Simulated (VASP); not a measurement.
# Ge in VASP: notebook

The runs below take Ge through single point, with PBE+D3(BJ).

All numbers are computed with VASP 6.6.1; they aren't measurements. Logs are shortened: lines on timing, memory, paths and dates and some standing lists are left out, and cuts for length are marked.

## 1. The cell of the first run

The cell holds a slab with vacuum, 4 atoms: a = 4.023 Å, b = 4.023 Å, c = 18.869 Å, α = 90.00°, β = 90.00°, γ = 120.00°.

## 2. Single point, PBE+D3(BJ) (layers slid over each other)

INCAR

```
ALGO = Normal ; DIPOL = 0.5 0.5 0.389
EDIFF = 1E-7 ; ENCUT = 520
GGA = PE ; IDIPOL = 3
ISIF = 2 ; ISMEAR = 0
IVDW = 12 ; LASPH = True
LCHARG = False ; LDIPOL = True
LREAL = False ; LWAVE = False
NBANDS = 36 ; NELM = 100
PREC = Accurate ; SIGMA = 0.1
```

KPOINTS

```
k-points
0
Gamma
  9 9 1
```

POSCAR

```
Ge
1.0
    4.0226895460      0.0000000000      0.0000000000
   -2.0113447730      3.4837513384      0.0000000000
    0.0000000000      0.0000000000     18.8685220369
Ge
4
Direct
    0.3333333333      0.6666666667      0.2747571330
    0.6666666667      0.3333333333      0.2384924474
    0.8888888889      0.1111111111      0.5389146016
    1.2222222222     -0.2222222222      0.5026499161
```

Potentials or basis: VASP PAW PBE potentials, release 64 (Ge_d).

The run is started by

```bash
> cat potpaw_PBE.64/Ge_d/POTCAR > POTCAR
> mpirun -np 1 vasp_std > vasp.out
```

OUTCAR:

```text
EDIFF = 1E-7
   ENCUT = 520
   GGA = PE
   ISIF = 2
   ISMEAR = 0
   IVDW = 12
   LASPH = True
   LREAL = False
   NELM = 100
   PREC = Accurate
 IVDW          = 12

 ion  position               nearest neighbor table
   1  0.333  0.667  0.275-   2 2.42   2 2.42   2 2.42
   2  0.667  0.333  0.238-   1 2.42   1 2.42   1 2.42
   3  0.889  0.111  0.539-   4 2.42   4 2.42   4 2.42
   4  0.222  0.778  0.503-   3 2.42   3 2.42   3 2.42

  LATTYP: Found a hexagonal cell.
 ALAT       =     4.0226895460
 C/A-ratio  =     4.6905240440

  Lattice vectors:

 A1 = (   4.0226895460,   0.0000000000,   0.0000000000)
 A2 = (  -2.0113447730,   3.4837513384,   0.0000000000)
 A3 = (   0.0000000000,   0.0000000000,  18.8685220369)

Analysis of symmetry for initial positions (statically):
=====================================================================
 Subroutine PRICEL returns:
 Original cell was already a primitive cell.

 Routine SETGRP: Setting up the symmetry group for a
 hexagonal supercell.

 Subroutine GETGRP returns: Found  4 space group operations
 (whereof  2 operations were pure point group operations)
 out of a pool of 24 trial point group operations.

The static configuration has the point symmetry C_1h.
 The point group associated with its full space group is C_2h.

Analysis of symmetry for dynamics (positions and initial velocities):
=====================================================================
 Subroutine PRICEL returns:
 Original cell was already a primitive cell.

 Routine SETGRP: Setting up the symmetry group for a
 hexagonal supercell.

 Subroutine GETGRP returns: Found  4 space group operations
 (whereof  2 operations were pure point group operations)
 out of a pool of 24 trial point group operations.

The dynamic configuration has the point symmetry C_1h.
 The point group associated with its full space group is C_2h.

 Subroutine INISYM returns: Found  4 space group operations
 (whereof  2 operations are pure point group operations),
 and found     1 'primitive' translations

----------------------------------------------------------------------------------------

                                     Primitive cell

  volume of cell :     264.4244

  direct lattice vectors                    reciprocal lattice vectors
     4.022689546  0.000000000  0.000000000     0.248589902  0.143523447  0.000000000
    -2.011344773  3.483751338  0.000000000     0.000000000  0.287046894  0.000000000
     0.000000000  0.000000000 18.868522037     0.000000000  0.000000000  0.052998322

  length of vectors
     4.022689546  4.022689546 18.868522037     0.287046894  0.287046894  0.052998322

  position of ions in fractional coordinates (direct lattice)
     0.333333333  0.666666667  0.274757133
     0.666666667  0.333333333  0.238492447
     0.888888889  0.111111111  0.538914602
     0.222222222  0.777777778  0.502649916

  ion indices of the primitive-cell ions
   primitive index   ion index
                 1           1
                 2           2
                 3           3
                 4           4

----------------------------------------------------------------------------------------

 KPOINTS: k-points

Automatic generation of k-mesh.
 Grid dimensions read from file:
 generate k-points for:    9    9    1

 Generating k-lattice:

  Cartesian coordinates                     Fractional coordinates (reciprocal lattice)
     0.027621100  0.015947050  0.000000000     0.111111111  0.000000000  0.000000000
     0.000000000  0.031894099  0.000000000     0.000000000  0.111111111  0.000000000
     0.000000000  0.000000000  0.052998322     0.000000000  0.000000000  1.000000000

  Length of vectors
     0.031894099  0.031894099  0.052998322

  Shift w.r.t. Gamma in fractional coordinates (k-lattice)
     0.000000000  0.000000000  0.000000000

 Subroutine IBZKPT returns following result:
 ===========================================

 Found     25 irreducible k-points:

 Following reciprocal coordinates:
            Coordinates               Weight
  0.000000  0.000000  0.000000      1.000000
  0.111111  0.000000  0.000000      4.000000
 -0.111111  0.111111  0.000000      2.000000
  0.222222  0.000000  0.000000      4.000000
 -0.222222  0.222222  0.000000      2.000000
  0.333333  0.000000  0.000000      4.000000
[... 16 lines left out ...]
 -0.222222 -0.444444  0.000000      4.000000
  0.444444  0.333333  0.000000      4.000000
   k-points           NKPTS =     25   k-points in BZ     NKDIM =     25   number of bands    NBANDS=     36
   number of dos      NEDOS =    301   number of ions     NIONS =      4
   total plane-waves  NPLWV = 126000
   dimension x,y,z NGX =    30 NGY =   30 NGZ =  140
   dimension x,y,z NGXF=    60 NGYF=   60 NGZF=  280
   ions per type =               4
   NGX,Y,Z   is equivalent  to a cutoff of  12.40, 12.40, 12.34 a.u.
   NGXF,Y,Z  is equivalent  to a cutoff of  24.80, 24.80, 24.67 a.u.
 SYSTEM =  unknown system
   PREC   = accura    normal or accurate (medium, high low for compatibility)
   ISTART =      0    job   : 0-new  1-cont  2-samecut
   ICHARG =      2    charge: 1-file 2-atom 10-const
   ISPIN  =      1    spin polarized calculation?
   LNONCOLLINEAR =      F non collinear calculations
   LSORBIT =      F    spin-orbit coupling
   LASPH  =      T    aspherical Exc in radial PAW
   ENCUT  =  520.0 eV  38.22 Ry    6.18 a.u.   7.48  7.48 35.08*2*pi/ulx,y,z
   NELM   =    100;   NELMIN=  2; NELMDL= -5     # of ELM steps
   EDIFF  = 0.1E-06   stopping-criterion for ELM
   LREAL  =      F    real-space projection
   EDIFFG = 0.1E-05   stopping-criterion for IOM
   NSW    =      0    number of steps for IOM
   IBRION =     -1    ionic relax: 0-MD 1-quasi-New 2-CG
   NFREE  =      0    steps in history (QN), initial steepest desc. (CG)
   ISIF   =      2    stress and relaxation
   ISYM   =      2    0-nonsym 1-usesym 2-fastsym
   POTIM  = 0.5000    time-step for ionic-motion
   TEBEG  =    0.0;   TEEND  =   0.0 temperature during run
   PSTRESS=    0.0 pullay stress
   NELECT =      56.0000    total number of electrons
   NUPDOWN=      -1.0000    fix difference up-down
   EMIN   =  10.00;   EMAX   =-10.00  energy-range for DOS
   EFERMI =   0.00;   METHOD = LEGACY
   ISMEAR =     0;   SIGMA  =   0.10  broadening in eV -4-tet -1-fermi 0-gaus
   EFERMI_NEDOS =   21; number of points for ismear=-14 and -15
   IALGO  =     38    algorithm
   IMIX   =      4    mixing-type and parameters
     AMIX     =   0.40;   BMIX     =  1.00
     AMIX_MAG =   1.60;   BMIX_MAG =  1.00
  volume/ion in A,a.u.               =      66.11       446.11
  Fermi-wavevector in a.u.,A,eV,Ry     =   0.975821  1.844035 12.955840  0.952227
  Thomas-Fermi vector in A             =   2.106391
   LORBIT       =      0    0 simple, 1 ext, 2 COOP (PROOUT), +10 PAW based schemes
   GGA     = PE    functional components
   LHFCALC =     F    Hartree Fock is set to
   AEXX    =    0.0000 exact exchange contribution
   IVDW    =    12    specifies the selected vdW correction
   LEPSILON=     F    determine dielectric tensor
   LRPA    =     F    only Hartree local field effects (RPA)
 non-spin polarized calculation
 Gauss-broadening in eV      SIGMA  =   0.10
  energy-cutoff  :      520.00
  volume of cell :      264.42
 maximum number of plane-waves:      7165
 NGX is ok and might be reduce to    30

 dipolmoment           0.000000      0.000000      0.000201 electrons x Angstroem

 number of electron      55.9999989 magnetization

 dipolmoment           0.000000      0.000000     -0.000005 electrons x Angstroem

 Free energy of the ion-electron system (eV)
  ---------------------------------------------------
  ext. energy  EPLUGINS =         0.00000000
  ---------------------------------------------------
  free energy    TOTEN  =       -16.19008881 eV

  energy without entropy =      -16.18766099  energy(sigma->0) =      -16.18887490

 E-fermi :  -1.3423     XC(G=0):  -4.4599

 val. band max:       -1.3794169528   @ k =   0.3333   0.3333   0.0000
 cond. band min:      -1.3052085723   @ k =   0.3333   0.3333   0.0000
 fundamental gap:      0.0742083805
 Fermi energy:        -1.3423127306

 k-point     1 :       0.0000    0.0000    0.0000
  band No.  band energies     occupation
      1     -25.8487      2.00000
      2     -25.8487      2.00000
      3     -25.8487      2.00000
      4     -25.8487      2.00000
      5     -25.7984      2.00000
      6     -25.7984      2.00000
[... 28 lines left out ...]
     35       2.5797      0.00000
     36       2.5892      0.00000

 k-point     2 :       0.1111    0.0000    0.0000
  band No.  band energies     occupation
      1     -25.8552      2.00000
      2     -25.8551      2.00000
      3     -25.8534      2.00000
      4     -25.8534      2.00000
      5     -25.8105      2.00000
      6     -25.8102      2.00000
[... 28 lines left out ...]
     35       3.0567      0.00000
     36       3.0858      0.00000

 k-point     3 :      -0.1111    0.1111    0.0000
  band No.  band energies     occupation
      1     -25.8552      2.00000
      2     -25.8552      2.00000
      3     -25.8534      2.00000
      4     -25.8533      2.00000
      5     -25.8105      2.00000
      6     -25.8103      2.00000
[... 28 lines left out ...]
     35       3.0699      0.00000
     36       3.0913      0.00000

 k-point     4 :       0.2222    0.0000    0.0000
  band No.  band energies     occupation
      1     -25.8648      2.00000
      2     -25.8647      2.00000
      3     -25.8613      2.00000
      4     -25.8612      2.00000
      5     -25.8232      2.00000
      6     -25.8229      2.00000
[... 28 lines left out ...]
     35       3.6663      0.00000
     36       4.1134      0.00000

 k-point     5 :      -0.2222    0.2222    0.0000
  band No.  band energies     occupation
      1     -25.8649      2.00000
      2     -25.8648      2.00000
      3     -25.8612      2.00000
      4     -25.8612      2.00000
      5     -25.8232      2.00000
      6     -25.8229      2.00000
[... 655 lines left out ...]
 k-point    22 :       0.3333    0.2222    0.0000
  band No.  band energies     occupation
      1     -25.8877      2.00000
      2     -25.8877      2.00000
      3     -25.8584      2.00000
      4     -25.8582      2.00000
      5     -25.8508      2.00000
      6     -25.8507      2.00000
[... 28 lines left out ...]
     35       4.3751      0.00000
     36       5.1696      0.00000

 k-point    23 :      -0.2222   -0.4444    0.0000
  band No.  band energies     occupation
      1     -25.8877      2.00000
      2     -25.8877      2.00000
      3     -25.8584      2.00000
      4     -25.8582      2.00000
      5     -25.8508      2.00000
      6     -25.8507      2.00000
[... 28 lines left out ...]
     35       4.3691      0.00000
     36       5.1973      0.00000

 k-point    24 :       0.4444    0.3333    0.0000
  band No.  band energies     occupation
      1     -25.8877      2.00000
      2     -25.8877      2.00000
      3     -25.8584      2.00000
      4     -25.8583      2.00000
      5     -25.8508      2.00000
      6     -25.8506      2.00000
[... 28 lines left out ...]
     35       4.3202      0.00000
     36       5.1800      0.00000

 [... further k-points ...]

------------------------ aborting loop because EDIFF is reached ----------------------------------------

 vacuum level on the upper side and lower side of the slab       (xc-potential included)        -0.098        -0.095

 Edisp (eV)   -0.75502

 E8    (eV) :    -0.3451

  FORCE on cell =-STRESS in cart. coord.  units (eV):
  Direction    XX          YY          ZZ          XY          YZ          ZX
  --------------------------------------------------------------------------------------
  -------------------------------------------------------------------------------------
  Total      -0.17691    -0.15518    -0.79135     0.01882    -0.04191     0.07258
  in kB      -1.07193    -0.94025    -4.79489     0.11404    -0.25392     0.43980
  external pressure =       -2.27 kB  Pullay stress =        0.00 kB

 VOLUME and BASIS-vectors are now :
 -----------------------------------------------------------------------------
  energy-cutoff  :      520.00
  volume of cell :      264.42
      direct lattice vectors                 reciprocal lattice vectors
     4.022689546  0.000000000  0.000000000     0.248589902  0.143523447  0.000000000
    -2.011344773  3.483751338  0.000000000     0.000000000  0.287046894  0.000000000
     0.000000000  0.000000000 18.868522037     0.000000000  0.000000000  0.052998322

 POSITION                                       TOTAL-FORCE (eV/Angst)
 -----------------------------------------------------------------------------------
     -0.00000      2.32250      5.18426        -0.016553      0.009557      0.138459
      2.01134      1.16125      4.50000        -0.000353      0.000204      0.026232
      3.35224      0.38708     10.16852         0.000353     -0.000204     -0.026232
     -0.67045      2.70958      9.48426         0.016553     -0.009557     -0.138459
 -----------------------------------------------------------------------------------
    total drift:                                0.000004     -0.000004      0.000187

  FREE ENERGIE OF THE ION-ELECTRON SYSTEM (eV)
  ---------------------------------------------------
  free  energy   TOTEN  =       -16.9451082311 eV

  energy  without entropy=      -16.9426804073  energy(sigma->0) =      -16.94389432

 vacuum level on the upper side and lower side of the slab         3.054         3.061
```

Wall time 3 min (1 thread of Intel Xeon 6975P-C (Granite Rapids), shared host); peak memory 0.45 GiB.

What came out:

* Free energy: -16.9451 eV
* Largest force: 0.140 eV/Å
* Band gap on the k mesh: 0.07 eV
* Dispersion energy per atom: -0.189 eV

Forces on the atoms (eV/Å):
```
Ge  -0.017  0.010  0.138
Ge   0.000  0.000  0.026
Ge   0.000  0.000 -0.026
Ge   0.017 -0.010 -0.138
```

Caveat: the cell differs from its parent crystal (layers slid over each other).

## 3. Single point, PBE+D3(BJ) (layers slid over each other)

INCAR

```
SYSTEM = Ge
PREC = Accurate
ENCUT = 520
EDIFF = 1E-6
ISMEAR = 0
SIGMA = 0.1
LREAL = .False.
LASPH = .True.
NELM = 60
ALGO = Normal
ISIF = 2
LWAVE = .False.
LCHARG = .False.
LDIPOL = .True.
IDIPOL = 3
DIPOL = 0.5 0.5 0.415
GGA = PE
IVDW = 12
NBANDS = 36
```

KPOINTS

```
Automatic mesh
0
Gamma
  9 9 1
  0 0 0
```

POSCAR, as its differences from that of step 2:

```diff
@@ -10,3 +10,3 @@
     0.6666666667      0.3333333333      0.2384924474
-    0.8888888889      0.1111111111      0.5389146016
-    1.2222222222     -0.2222222222      0.5026499161
+    0.8888888889      0.1111111111      0.5919129233
+    1.2222222222     -0.2222222222      0.5556482377
```

Potentials or basis: VASP PAW PBE potentials, release 64 (Ge_d).

The run is started by

```bash
> cat potpaw_PBE.64/Ge_d/POTCAR > POTCAR
> mpirun -np 1 vasp_std > vasp.out
```

Wall time 2.7 min (1 thread of Intel Xeon 6975P-C (Granite Rapids), shared host); peak memory 0.45 GiB.

It converged, with:

```
Free energy                : -16.8416 eV
Largest force              : 0.048 eV/Å
Band gap on the k mesh     : 0.02 eV
Dispersion energy per atom : -0.172 eV
```

Forces on the atoms (eV/Å):
```
Ge  -0.002  0.001  0.048
Ge   0.000  0.000  0.011
Ge   0.000  0.000 -0.011
Ge   0.002 -0.001 -0.048
```

Levels at points of the mesh, in eV from the valence-band top:
| k point | band 25 | band 26 | band 27 | band 28 | band 29 | band 30 | band 31 | band 32 |
| --- | --- | --- | --- | --- | --- | --- | --- | --- |
| (0.00, 0.00, 0.00) | -0.44 | -0.44 | -0.44 | -0.43 | 0.56 | 0.62 | 2.03 | 2.80 |

Caveat: the cell differs from its parent crystal (layers slid over each other).

[end of part 1 of 2]
